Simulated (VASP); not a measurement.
A run of VASP 6.6.1:

Contents of INCAR:

```
SYSTEM = NbH2
PREC = Accurate ; ENCUT = 400
EDIFF = 1E-8 ; ISMEAR = -1
SIGMA = 0.05 ; LREAL = .FALSE.
LASPH = .TRUE. ; NELM = 120
ALGO = Normal ; ISIF = 2
LWAVE = .FALSE. ; LCHARG = .FALSE.
GGA = RE ; LEFG = .TRUE.
NBANDS = 14 ; GGA_COMPAT = .FALSE.
```

File KPOINTS:

```
Automatic mesh
0
G
  10 10 10
  0 0 0
```

File POSCAR:

```
NbH2
1.0
    0.0000000000      2.2845582332      2.2845582332
    2.2845582332      0.0000000000      2.2845582332
    2.2845582332      2.2845582332      0.0000000000
Nb H
1 2
Direct
   -0.0187500000      0.0062500000      0.0062500000
    0.2687500000      0.2437500000      0.2437500000
    0.7500000000      0.7500000000      0.7500000000
```

Potentials or basis: VASP PAW PBE potentials, release 64 (Nb_sv, H).

Run with:

```sh
$ cat potpaw_PBE.64/Nb_sv/POTCAR potpaw_PBE.64/H/POTCAR > POTCAR
$ mpirun -np 1 vasp_std > vasp.out
```

Hardware: 1 thread of Intel(R) Xeon(R) Processor (Emerald Rapids) (shared host).

Task: How long does it take, and how much memory?

Result: Wall time 27 s on 1 thread of Intel(R) Xeon(R) Processor (Emerald Rapids), with other jobs on the host, peak memory 0.15 GiB. Counts: scf iterations 16, k points 116.
